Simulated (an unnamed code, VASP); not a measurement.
## Two plane-wave programs on BN

File INCAR:

```
SYSTEM = BN
PREC = Accurate
ENCUT = 520
EDIFF = 1E-6
ISMEAR = 0
SIGMA = 0.05
LREAL = .FALSE.
LASPH = .TRUE.
NELM = 100
ALGO = Normal
ISIF = 2
LWAVE = .FALSE.
LCHARG = .TRUE.
LELF = .TRUE.
LVHAR = .TRUE.
NBANDS = 16
```

Contents of KPOINTS:

```
Automatic mesh
0
G
  12 12 4
  0 0 0
```

POSCAR

```
BN
1.0
    2.5286675572      0.0000000000      0.0000000000
   -1.2643337786      2.1898903423      0.0000000000
    0.0000000000      0.0000000000      6.2898076819
B N
2 2
Direct
    0.3333333333      0.6666666667      0.2500000000
    0.6666666667      0.3333333333      0.7500000000
    0.3333333333      0.6666666667      0.7500000000
    0.6666666667      0.3333333333      0.2500000000
```

Input for the unnamed code:

```yaml
crystal:
  lattice:
    - [2.5286675572, 0.0, 0.0]
    - [-1.2643337786, 2.1898903423, 0.0]
    - [0.0, 0.0, 6.2898076819]
  atoms:
    - { symbol: B, position: [0.3333333333, 0.6666666667, 0.25] }
    - { symbol: B, position: [0.6666666667, 0.3333333333, 0.75] }
    - { symbol: "N", position: [0.3333333333, 0.6666666667, 0.75] }
    - { symbol: "N", position: [0.6666666667, 0.3333333333, 0.25] }
basis:
  ecutwfc: 520.0
kpoints:
  mp_grid: { grid: [12, 12, 4] }
hamiltonian:
  xc: lda
  pseudopotentials: { kind: paw, paw: { folder: soft_1 } }
scf:
  occupations: { method: gaussian, width: 0.05 }
output:
  forces: true
  stress: true
  eigenvalues: true
```

Alike in both runs: task single point; functional LDA; k mesh 12 × 12 × 4; occupations gaussian, width 0.05 eV; no spin polarisation.

|  | VASP | unnamed code |
| --- | --- | --- |
| version | VASP 6.6.1 | unnamed code |
| potentials or method | VASP PAW LDA potentials, release 64 (B, N), cutoff 520 eV | scalar-relativistic, plane waves, PAW |
| valence electrons in the cell | 16 | 16 |

The unnamed code gave:

```
gap on the k mesh at the Fermi level (eV)                     : 3.92
least direct gap on the mesh (eV)                             : 4.25
pressure (GPa)                                                : -11.3
traceless stress, the component that is largest in VASP (GPa) : 12.27
```

Question: Which values does VASP return?

Answer: gap on the k mesh at the Fermi level (eV): 3.90; least direct gap on the mesh (eV): 4.24; pressure (GPa): -10.7; traceless stress, the component that is largest in VASP (GPa): 11.50.

LDA's correlation is that of Perdew and Zunger in VASP and of Perdew and Wang (1992) in the unnamed code.

How long it took:

|  | unnamed code | VASP |
| --- | --- | --- |
| wall time | 1.2 s | not given |
| run on | 1 thread | 1 core |
| processor | Intel Xeon 6975P-C (Granite Rapids) | Intel Xeon Platinum 8488C (Sapphire Rapids) |
| launch command | `dft run input.yaml --threads 1 --pin off --max-ram 2048MiB --backend cpu --events-out ev --progress --plain --runs-dir out` | `mpirun -np 1 vasp_std > vasp.out` |

Each run was timed once on a host shared with other jobs, which can slow it. A run may also have computed things that aren't shown. The unnamed code was a development build.
